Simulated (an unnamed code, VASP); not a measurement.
## One calculation of Al5Ga3N8, two programs

```
Ga Al N
1.0
    -0.00116   -0.00067   -5.06788
     3.13569    5.43379    0.00145
     3.13795   -5.43509    0.00000
Ga Al N
3 5 8
Direct
  0.99872 0.16520 0.33129
  0.99872 0.16520 0.83392
  0.49896 0.33501 0.66750
  0.00003 0.66731 0.33366
  0.99969 0.66912 0.83456
  0.50014 0.33554 0.16777
  0.50034 0.83138 0.66530
  0.50034 0.83138 0.16608
  0.61340 0.16292 0.32632
  0.61340 0.16292 0.83659
  0.62275 0.66712 0.33356
  0.62466 0.67446 0.83723
  0.11466 0.33992 0.66996
  0.12591 0.34068 0.17034
  0.12414 0.82592 0.66266
  0.12414 0.82592 0.16326
```

Alike in both runs: functional PBEsol; k mesh 4 × 6 × 6; occupations gaussian, width 0.1 eV; no spin polarisation.

The unnamed code relaxed the structure, and its values are those at the end. VASP's run is a single point on that final structure, the one shown.

|  | VASP | unnamed code |
| --- | --- | --- |
| version | VASP 6.6.1 | unnamed code |
| potentials or method | VASP PAW PBE potentials, release 64 (Ga_d, Al, N) | scalar-relativistic, plane waves, PAW |
| plane-wave cutoff (eV) | 520 | 420 |
| valence electrons in the cell | 94 | 94 |

|  | VASP | unnamed code | unnamed code less VASP |
| --- | --- | --- | --- |
| gap on the k mesh at the Fermi level (eV) | 3.21 | 3.19 | -0.017 |
| least direct gap on the mesh (eV) | 3.21 | 3.19 | -0.017 |
| pressure (GPa) | 0.0 | 0.1 | +0.10 |
| rms of the force components (eV/Å) | 0.008 | 0.005 | -0.0024 |

VASP's potentials were made for PBE, not for PBEsol. The functional is the same, so the differences come from potentials, cutoffs and numerics.

Run times:

|  | unnamed code | VASP |
| --- | --- | --- |
| wall time | 136 s | not given |
| run on | 4 threads | 1 core |
| processor | Arm Neoverse N1 | AMD EPYC 9R45 (Zen 5) |
| launch command | `dft run input.yaml --threads 4 --pin off --max-ram 10240MiB --backend cpu --events-out ev --progress --plain --runs-dir out` | `mpirun -np 1 vasp_std > vasp.out` |

Each run was timed once on a host shared with other jobs, which can slow it. The unnamed code's time covers its whole relaxation, of 5 steps. The unnamed code was a development build.
